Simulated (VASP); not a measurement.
Here is a VASP 6.6.1 calculation.

The input INCAR:

```
PREC     = Accurate       # precision mode
ENCUT    = 600            # plane-wave cutoff, eV
EDIFF    = 1E-6           # SCF threshold, eV
ISMEAR   = -1             # smearing method
SIGMA    = 0.1            # smearing width, eV
LREAL    = F              # projectors in reciprocal space
LASPH    = T              # aspherical terms in the spheres
NELM     = 200            # most SCF steps
ALGO     = Normal         # electronic algorithm
ISIF     = 2              # what is computed and relaxed
LWAVE    = F              # write WAVECAR
LCHARG   = T              # write CHGCAR
ISPIN    = 2              # spin polarisation
MAGMOM   = 2.8 2.8 0      # initial moments
LORBIT   = 11             # projections on sites
LMAXMIX  = 4              # l up to which the mixer works
GGA      = PS             # functional
LELF     = T              # ELF
LVHAR    = T            
NBANDS   = 26             # bands
GGA_COMPAT= F
```

Contents of KPOINTS:

```
Automatic mesh
0
Gamma
  9 9 13
```

The input POSCAR:

```
Fe2Ge
1.0
    4.1636340000      0.0000000000      0.0000000000
   -2.0818170000      3.6058130000      0.0000000000
    0.0000000000      0.0000000000      2.6264660000
Fe Ge
2 1
Direct
    0.6666666667      0.3333333333      0.5000000000
    0.3333333333      0.6666666667      0.5000000000
    0.0000000000      0.0000000000      0.0000000000
```

Potentials or basis: VASP PAW PBE potentials, release 64 (Fe, Ge_d).

Launch:

```bash
$ cat potpaw_PBE.64/Fe/POTCAR potpaw_PBE.64/Ge_d/POTCAR > POTCAR
$ mpirun -np 1 vasp_std > vasp.out
```

**Question.** Predict the site moments.

**Answer.** Fe +2.42; Ge +0.00 μB.

**Question.** Estimate the pressure.

**Answer.** -7.5 GPa.

Stress tensor (GPa, compression positive):
```
-8.06  0.00  0.00
 0.00 -8.06  0.00
 0.00  0.00 -6.28
```

Caveat: the cell stands under tension; the PAW data sets were made with another functional, which shifts forces and pressure a little.

Timing: the PBEsol single point behind this (3 atoms in its input) took 4.5 min of wall time on one MPI rank of virtual AMD Turin. The host was shared, so the time is rough.
